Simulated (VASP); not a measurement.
# YCo2B2 (I4/mmm) in VASP: single point with LDA

Aim: the single point of YCo2B2 with LDA.

Program: VASP 6.6.1. These are calculated values, not measurements. Logs are shortened: lines on timing, memory, paths and dates and some standing lists are left out, and cuts for length are marked.

## Step 1: The cell of the first run

Symmetry: I4/mmm, No. 139, tetragonal system. Conventional cell: a = 3.603 Å, b = 3.603 Å, c = 9.434 Å, α = 90.00°, β = 90.00°, γ = 90.00°. Co (site symmetry -4m2) has 4 B at 2.17 Å and 4 Co at 2.55 Å and 4 Y at 2.97 Å within 3.0 Å. B (site symmetry 4mm) has 4 Co at 2.17 Å and 1 B at 2.30 Å and 4 Y at 2.80 Å within 2.9 Å. Within 3.7 Å of Y (site symmetry 4/mmm) lie 10 B at 2.80 to 3.57 Å and 8 Co at 2.97 Å and 4 Y at 3.60 Å.

## Step 2: Single point, LDA

Contents of POSCAR:

```
YCo2B2
1.0
   -1.8013437000      1.8013437000      4.7169623200
    1.8013437000     -1.8013437000      4.7169623200
    1.8013437000      1.8013437000     -4.7169623200
Co B Y
2 2 1
Direct
    0.7500000000      0.2500000000      0.5000000000
    0.2500000000      0.7500000000      0.5000000000
    0.3780000000      0.3780000000      0.0000000000
    0.6220000000      0.6220000000      0.0000000000
    0.0000000000      0.0000000000      0.0000000000
```

Contents of INCAR.step1:

```
SYSTEM = YCo2B2
ALGO     = Normal         ! electronic algorithm
EDIFF    = 1E-7           ! SCF threshold, eV
ENCUT    = 520            ! plane-wave cutoff, eV
GGA      = CA             ! functional
ISIF     = 2              ! what is computed and relaxed
ISMEAR   = -1             ! smearing method
LASPH    = .True.         ! aspherical terms in the spheres
LCHARG   = .True.         ! write CHGCAR
LMAXMIX  = 4              ! l up to which the mixer works
LREAL    = .False.        ! projectors in reciprocal space
LWAVE    = .False.        ! write WAVECAR
NBANDS   = 26             ! bands
NELM     = 60             ! most SCF steps
PREC     = Accurate       ! precision mode
SIGMA    = 0.1086         ! smearing width, eV
```

Contents of KPOINTS.step1:

```
k-points
0
Gamma
  11 11 11
  0 0 0
```

Contents of INCAR.step2:

```
SYSTEM = YCo2B2
ALGO     = Normal         ! electronic algorithm
EDIFF    = 1E-7           ! SCF threshold, eV
ENCUT    = 520            ! plane-wave cutoff, eV
GGA      = CA             ! functional
ICHARG   = 11             ! starting density
ISIF     = 2              ! what is computed and relaxed
ISMEAR   = -5             ! smearing method
LASPH    = .True.         ! aspherical terms in the spheres
LCHARG   = .False.        ! write CHGCAR
LMAXMIX  = 4              ! l up to which the mixer works
LORBIT   = 11             ! projections on sites
LREAL    = .False.        ! projectors in reciprocal space
LWAVE    = .False.        ! write WAVECAR
NBANDS   = 26             ! bands
NEDOS    = 1001           ! points of the DOS
NELM     = 60             ! most SCF steps
PREC     = Accurate       ! precision mode
SIGMA    = 0.1086         ! smearing width, eV
```

Contents of KPOINTS.step2:

```
k-points
0
Gamma
  17 17 17
  0 0 0
```

Potentials or basis: VASP PAW LDA potentials, release 64 (Co, B, Y_sv).

Run with:

```
$ cat potpaw_LDA.64/Co/POTCAR potpaw_LDA.64/B/POTCAR potpaw_LDA.64/Y_sv/POTCAR > POTCAR
$ cp INCAR.step1 INCAR
$ cp KPOINTS.step1 KPOINTS
$ mpirun -np 1 vasp_std > vasp.out
$ cp INCAR.step2 INCAR
$ cp KPOINTS.step2 KPOINTS
$ mpirun -np 1 vasp_std > vasp.out
```

OUTCAR:

```text
SYSTEM = YCo2B2
   EDIFF = 1E-7
   ENCUT = 520
   GGA = CA
   ICHARG = 11
   ISIF = 2
   ISMEAR = -5
   LASPH = .True.
   LORBIT = 11
   LREAL = .False.
   NELM = 60
   PREC = Accurate

 ion  position               nearest neighbor table
   1  0.750  0.250  0.500-   3 2.17   4 2.17   3 2.17   4 2.17   2 2.55   2 2.55   2 2.55   2 2.55
                             5 2.97   5 2.97   5 2.97   5 2.97
   2  0.250  0.750  0.500-   3 2.17   4 2.17   3 2.17   4 2.17   1 2.55   1 2.55   1 2.55   1 2.55
                             5 2.97   5 2.97   5 2.97   5 2.97
   3  0.378  0.378  0.000-   1 2.17   2 2.17   2 2.17   1 2.17   5 2.80   5 2.80   5 2.80   5 2.80

   4  0.622  0.622  0.000-   2 2.17   1 2.17   1 2.17   2 2.17   5 2.80   5 2.80   5 2.80   5 2.80

   5  0.000  0.000  0.000-   4 2.80   4 2.80   4 2.80   3 2.80   4 2.80   3 2.80   3 2.80   3 2.80
                             1 2.97   2 2.97   1 2.97   2 2.97   1 2.97   1 2.97   2 2.97   2 2.97

  LATTYP: Found a body centered tetragonal cell.
 ALAT       =     3.6026874000
 C/A-ratio  =     2.6185798524

  Lattice vectors:

 A1 = (  -1.8013437000,   1.8013437000,   4.7169623200)
 A2 = (   1.8013437000,  -1.8013437000,   4.7169623200)
 A3 = (   1.8013437000,   1.8013437000,  -4.7169623200)

Analysis of symmetry for initial positions (statically):
=====================================================================
 Subroutine PRICEL returns:
 Original cell was already a primitive cell.

 Routine SETGRP: Setting up the symmetry group for a
 body centered tetragonal supercell.

 Subroutine GETGRP returns: Found 16 space group operations
 (whereof 16 operations were pure point group operations)
 out of a pool of 16 trial point group operations.

The static configuration has the point symmetry D_4h.

Analysis of symmetry for dynamics (positions and initial velocities):
=====================================================================
 Subroutine PRICEL returns:
 Original cell was already a primitive cell.

 Routine SETGRP: Setting up the symmetry group for a
 body centered tetragonal supercell.

 Subroutine GETGRP returns: Found 16 space group operations
 (whereof 16 operations were pure point group operations)
 out of a pool of 16 trial point group operations.

The dynamic configuration has the point symmetry D_4h.

 Subroutine INISYM returns: Found 16 space group operations
 (whereof 16 operations are pure point group operations),
 and found     1 'primitive' translations

----------------------------------------------------------------------------------------

                                     Primitive cell

  volume of cell :      61.2231

  direct lattice vectors                    reciprocal lattice vectors
    -1.801343700  1.801343700  4.716962320     0.000000000  0.277570571  0.106000423
     1.801343700 -1.801343700  4.716962320     0.277570571  0.000000000  0.106000423
     1.801343700  1.801343700 -4.716962320     0.277570571  0.277570571  0.000000000

  length of vectors
     5.360915200  5.360915200  5.360915200     0.297122048  0.297122048  0.392544067

  position of ions in fractional coordinates (direct lattice)
     0.750000000  0.250000000  0.500000000
     0.250000000  0.750000000  0.500000000
     0.378000000  0.378000000  0.000000000
     0.622000000  0.622000000  0.000000000
     0.000000000  0.000000000  0.000000000

  ion indices of the primitive-cell ions
   primitive index   ion index
                 1           1
                 2           2
                 3           3
                 4           4
                 5           5

----------------------------------------------------------------------------------------

 KPOINTS: k-points

Automatic generation of k-mesh.
 Grid dimensions read from file:
 generate k-points for:   17   17   17

 Generating k-lattice:

  Cartesian coordinates                     Fractional coordinates (reciprocal lattice)
     0.000000000  0.016327681  0.006235319     0.058823529  0.000000000  0.000000000
     0.016327681  0.000000000  0.006235319     0.000000000  0.058823529  0.000000000
     0.016327681  0.016327681  0.000000000     0.000000000  0.000000000  0.058823529

  Length of vectors
     0.017477768  0.017477768  0.023090827

  Shift w.r.t. Gamma in fractional coordinates (k-lattice)
     0.000000000  0.000000000  0.000000000

 TETIRR: Found   6263 inequivalent tetrahedra from    29478

 Subroutine IBZKPT returns following result:
 ===========================================

 Found    405 irreducible k-points:

 Following reciprocal coordinates:
            Coordinates               Weight
  0.000000  0.000000  0.000000      1.000000
  0.058824 -0.000000  0.000000      8.000000
  0.117647  0.000000 -0.000000      8.000000
  0.176471  0.000000  0.000000      8.000000
  0.235294  0.000000 -0.000000      8.000000
  0.294118  0.000000 -0.000000      8.000000
[... 16 lines left out ...]
 -0.176471  0.058824  0.000000     16.000000
 -0.117647  0.058824  0.000000     16.000000
 [... further k-points ...]
   k-points           NKPTS =    405   k-points in BZ     NKDIM =    405   number of bands    NBANDS=     26
   number of dos      NEDOS =   1001   number of ions     NIONS =      5
   total plane-waves  NPLWV =  64000
   dimension x,y,z NGX =    40 NGY =   40 NGZ =   40
   dimension x,y,z NGXF=    80 NGYF=   80 NGZF=   80
   ions per type =               2   2   1
   NGX,Y,Z   is equivalent  to a cutoff of  12.40, 12.40, 12.40 a.u.
   NGXF,Y,Z  is equivalent  to a cutoff of  24.81, 24.81, 24.81 a.u.
 SYSTEM =  YCo2B2
   PREC   = accura    normal or accurate (medium, high low for compatibility)
   ISTART =      0    job   : 0-new  1-cont  2-samecut
   ICHARG =     11    charge: 1-file 2-atom 10-const
   ISPIN  =      1    spin polarized calculation?
   LNONCOLLINEAR =      F non collinear calculations
   LSORBIT =      F    spin-orbit coupling
   LASPH  =      T    aspherical Exc in radial PAW
   ENCUT  =  520.0 eV  38.22 Ry    6.18 a.u.   9.97  9.97  9.97*2*pi/ulx,y,z
   NELM   =     60;   NELMIN=  2; NELMDL=  0     # of ELM steps
   EDIFF  = 0.1E-06   stopping-criterion for ELM
   LREAL  =      F    real-space projection
   EDIFFG = 0.1E-05   stopping-criterion for IOM
   NSW    =      0    number of steps for IOM
   IBRION =     -1    ionic relax: 0-MD 1-quasi-New 2-CG
   NFREE  =      0    steps in history (QN), initial steepest desc. (CG)
   ISIF   =      2    stress and relaxation
   ISYM   =      2    0-nonsym 1-usesym 2-fastsym
   POTIM  = 0.5000    time-step for ionic-motion
   TEBEG  =    0.0;   TEEND  =   0.0 temperature during run
   PSTRESS=    0.0 pullay stress
   NELECT =      35.0000    total number of electrons
   NUPDOWN=      -1.0000    fix difference up-down
   EMIN   =  10.00;   EMAX   =-10.00  energy-range for DOS
   EFERMI =   0.00;   METHOD = LEGACY
   ISMEAR =    -5;   SIGMA  =   0.11  broadening in eV -4-tet -1-fermi 0-gaus
   EFERMI_NEDOS =   21; number of points for ismear=-14 and -15
   IALGO  =     38    algorithm
   IMIX   =      4    mixing-type and parameters
     AMIX     =   0.40;   BMIX     =  1.00
     AMIX_MAG =   1.60;   BMIX_MAG =  1.00
  volume/ion in A,a.u.               =      12.24        82.63
  Fermi-wavevector in a.u.,A,eV,Ry     =   1.358707  2.567583 25.117489  1.846083
  Thomas-Fermi vector in A             =   2.485517
   LORBIT       =     11    0 simple, 1 ext, 2 COOP (PROOUT), +10 PAW based schemes
   GGA     = CA    functional components
   LHFCALC =     F    Hartree Fock is set to
   AEXX    =    0.0000 exact exchange contribution
   IVDW    =     0    specifies the selected vdW correction
   LEPSILON=     F    determine dielectric tensor
   LRPA    =     F    only Hartree local field effects (RPA)
 non-spin polarized calculation
 Fermi weights with tetrahedron method with Bloechl corrections
  energy-cutoff  :      520.00
  volume of cell :       61.22
 maximum number of plane-waves:      1669

 number of electron      34.9999994 magnetization

 Free energy of the ion-electron system (eV)
  ---------------------------------------------------
  ext. energy  EPLUGINS =         0.00000000
  ---------------------------------------------------
  free energy    TOTEN  =       -40.42630815 eV

  energy without entropy =      -40.42630815  energy(sigma->0) =      -40.42630815

 E-fermi :   6.3760     XC(G=0): -12.1750

 val. band max:        6.3974440813   @ k =  -0.2941  -0.4118   0.2941
 cond. band min:       6.3675460784   @ k =   0.4118   0.4118   0.0000
 fundamental gap:     -0.0298980028
 Fermi energy:         6.3760183588

 k-point     1 :       0.0000    0.0000    0.0000
  band No.  band energies     occupation
      1     -35.0022      2.00000
      2     -15.1800      2.00000
      3     -15.0892      2.00000
      4     -15.0892      2.00000
      5      -3.2450      2.00000
      6       0.8392      2.00000
[... 18 lines left out ...]
     25      13.4594      0.00000
     26      13.6359      0.00000

 k-point     2 :       0.0588   -0.0000    0.0000
  band No.  band energies     occupation
      1     -35.0014      2.00000
      2     -15.1789      2.00000
      3     -15.1023      2.00000
      4     -15.0878      2.00000
      5      -3.1956      2.00000
      6       0.7928      2.00000
[... 18 lines left out ...]
     25      13.0173      0.00000
     26      13.5821      0.00000

 k-point     3 :       0.1176    0.0000   -0.0000
  band No.  band energies     occupation
      1     -34.9990      2.00000
      2     -15.1758      2.00000
      3     -15.1396      2.00000
      4     -15.0838      2.00000
      5      -3.0498      2.00000
      6       0.6961      2.00000
[... 18 lines left out ...]
     25      12.5421      0.00000
     26      13.3937      0.00000

 k-point     4 :       0.1765    0.0000    0.0000
  band No.  band energies     occupation
      1     -34.9954      2.00000
      2     -15.1957      2.00000
      3     -15.1709      2.00000
      4     -15.0778      2.00000
      5      -2.8147      2.00000
      6       0.5856      2.00000
[... 18 lines left out ...]
     25      12.4529      0.00000
     26      13.1287      0.00000
[... 496 lines left out ...]
      1     -34.9903      2.00000
      2     -15.2602      2.00000
      3     -15.1624      2.00000
      4     -15.0830      2.00000
      5      -2.5034      2.00000
      6       0.5743      2.00000
[... 18 lines left out ...]
     25      12.8811      0.00000
     26      12.9401      0.00000

 k-point    23 :      -0.1765    0.0588    0.0000
  band No.  band energies     occupation
      1     -34.9946      2.00000
      2     -15.1941      2.00000
      3     -15.1684      2.00000
      4     -15.0905      2.00000
      5      -2.8040      2.00000
      6       0.6964      2.00000
[... 18 lines left out ...]
     25      12.4164      0.00000
     26      13.2434      0.00000

 k-point    24 :      -0.1176    0.0588    0.0000
  band No.  band energies     occupation
      1     -34.9982      2.00000
      2     -15.1736      2.00000
      3     -15.1383      2.00000
      4     -15.0967      2.00000
      5      -3.0261      2.00000
      6       0.7894      2.00000
[... 18 lines left out ...]
     25      12.3908      0.00000
     26      13.5050      0.00000

 [... further k-points ...]

------------------------ aborting loop because EDIFF is reached ----------------------------------------

  FORCE on cell =-STRESS in cart. coord.  units (eV):
  Direction    XX          YY          ZZ          XY          YZ          ZX
  --------------------------------------------------------------------------------------
  -------------------------------------------------------------------------------------
  Total       -6.2860943     -6.2860943     -8.0202168      0.0000000      0.0000000      0.0000000
  in kB     -164.5037899   -164.5037899   -209.8848655      0.0000000      0.0000000      0.0000000
  external PRESSURE =    -179.6308151 kB  Pullay stress =       0.0000000 kB

 VOLUME and BASIS-vectors are now :
 -----------------------------------------------------------------------------
  energy-cutoff  :      520.00
  volume of cell :       61.22
      direct lattice vectors                 reciprocal lattice vectors
    -1.801343700  1.801343700  4.716962320     0.000000000  0.277570571  0.106000423
     1.801343700 -1.801343700  4.716962320     0.277570571  0.000000000  0.106000423
     1.801343700  1.801343700 -4.716962320     0.277570571  0.277570571  0.000000000

 POSITION                                       TOTAL-FORCE (eV/Angst)
 -----------------------------------------------------------------------------------
      0.00000      1.80134      2.35848         0.000000      0.000000      0.000000
      1.80134      0.00000      2.35848         0.000000      0.000000      0.000000
      0.00000      0.00000      3.56602        -0.000000     -0.000000     -1.768788
      0.00000      0.00000      5.86790         0.000000      0.000000      1.768788
      0.00000      0.00000      0.00000         0.000000      0.000000      0.000000
 -----------------------------------------------------------------------------------
    total drift:                                0.000000     -0.000000     -0.000000

  FREE ENERGIE OF THE ION-ELECTRON SYSTEM (eV)
  ---------------------------------------------------
  free  energy   TOTEN  =       -40.4263081548 eV

  energy  without entropy=      -40.4263081548  energy(sigma->0) =      -40.42630815

 total charge

# of ion       s       p       d       f       tot
--------------------------------------------------
    1        0.465   0.556   7.368   0.000   8.390
    2        0.465   0.556   7.368   0.000   8.390
    3        0.680   0.991   0.000   0.000   1.671
    4        0.680   0.991   0.000   0.000   1.671
    5        2.209   6.473   1.044   0.057   9.784
--------------------------------------------------
tot          4.500   9.567  15.781   0.057  29.904
```

Run time: 20 min. Hardware: 1 thread of Intel Xeon Platinum 8175M at 2.50GHz (Skylake/Cascade Lake), shared host; peak memory 0.75 GiB.

Results:

```yaml
Valence_electrons_inside_the_program's_atomic_spheres: Co 8.39; B 1.67; Y 9.78
```

Levels at points of the mesh, in eV from the Fermi level:
| k point | band 14 | band 15 | band 16 | band 17 | band 18 | band 19 | band 20 | band 21 |
| --- | --- | --- | --- | --- | --- | --- | --- | --- |
| (0.00, 0.00, 0.00) | -0.82 | -0.66 | -0.07 | -0.07 | -0.01 | 0.19 | 0.57 | 3.33 |

Caveat: the run has no spin polarisation. Spin polarisation is off, so any magnetic state and its effect on volume and gap are missing.
